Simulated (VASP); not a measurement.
## KNaF2: G0W0 quasiparticle levels with PBE

KNaF2:

```
Na K F
1.0
     1.73914    1.00409    5.81551
    -1.73914    1.00409    5.81551
     0.00000   -2.00819    5.81551
Na K F
1 1 2
Cartesian
  1.7391 1.0041 5.8155
  0.0000 0.0000 8.7233
  0.0000 0.0000 4.5553
  0.0000 0.0000 12.8912
```

| Quantity | Value |
| --- | --- |
| Program | VASP 6.6.1 |
| Task | G0W0 quasiparticle levels |
| Functional | PBE |
| Potentials or basis | VASP PAW PBE potentials, release 64 (Na_sv_GW, K_sv_GW, F_GW) |
| Cutoff | 500 eV |
| k mesh | 4 × 4 × 4 |
| Occupations | gaussian, width 0.01 eV |
| Spin | no spin polarisation |
| Dipole correction | no |
| GW scheme | G0W0 |
| GW iterations | 1 |
| Cutoff of the response function | 150 |
| Frequency points | 96 |
| Empty bands | 254 |
| Further INCAR settings | ALGO = EVGW0; EDIFF = 1e-08; NBANDS = 270 |

The quasiparticle gap is 9.94 eV, the least direct quasiparticle gap is 9.94 eV and the band gap of the starting levels on the mesh is 6.26 eV. The least direct gap of the starting levels on the mesh is 6.26 eV.

It took 22 min on 1 thread of Intel(R) Xeon(R) 6975P-C (Granite Rapids), with other jobs on the host, peak memory 0.99 GiB.

Caveat: the k points lie up to 0.53 Å⁻¹ apart; bands, screening cutoff and mesh are small and nothing is extrapolated, so the quasiparticle values aren't converged.
